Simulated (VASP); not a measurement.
Set up this calculation in VASP 6.6.1, as the native input.

* Task: single point
* Functional: PBEsol
* Dispersion: D4
* Potentials or basis: VASP PAW PBE potentials, release 64 (S, W_sv)
* Cutoff: 400 eV
* k mesh: 12 × 12 × 1
* Occupations: gaussian, width 0.04 eV
* Spin: no spin polarisation
* Dipole correction: yes
* Further INCAR settings: ALGO = Normal; EDIFF = 1e-06; NBANDS = 20; NELMDL = -8

The structure of WS2 lies in POSCAR:

```
WS2
1.0
    3.1599507219      0.0000000000      0.0000000000
   -1.5799753610      2.7365975998      0.0000000000
    0.0000000000      0.0000000000     24.5400000000
S W
2 1
Direct
    0.6666666667      0.3333333333      0.3120326337
    0.6666666667      0.3333333333      0.4390481212
    0.3333333333      0.6666666667      0.3756043436
```

The input as run:

INCAR

```
ALGO = Normal
DIPOL = 0.5 0.5 0.376
EDIFF = 1E-6
ENCUT = 400
GGA = PS
GGA_COMPAT = False
IDIPOL = 3
ISIF = 2
ISMEAR = 0
IVDW = 13
LASPH = True
LCHARG = True
LDIPOL = True
LELF = True
LREAL = False
LVACPOTAV = True
LVHAR = True
LWAVE = False
NBANDS = 20
NELM = 120
NELMDL = -8
PREC = Accurate
SIGMA = 0.04
```

KPOINTS

```
k-points
0
Gamma
  12 12 1
```

Potentials or basis: VASP PAW PBE potentials, release 64 (S, W_sv).

Launch:

```sh
$ cat potpaw_PBE.64/S/POTCAR potpaw_PBE.64/W_sv/POTCAR > POTCAR
$ mpirun -np 1 vasp_std > vasp.out
```

Results of the run:

```json
{"Largest force": "0.069 eV/Å", "Band gap on the k mesh": "1.87 eV", "Dispersion energy per atom": "-0.172 eV"}
```

Caveat: the PAW data sets were made with another functional, which shifts forces and pressure a little; spin-orbit coupling is left out, which moves the levels of the heavy elements.

Wall time 2.7 min on 1 thread of Intel Xeon 8259CL (shared host), peak memory 0.3 GiB.
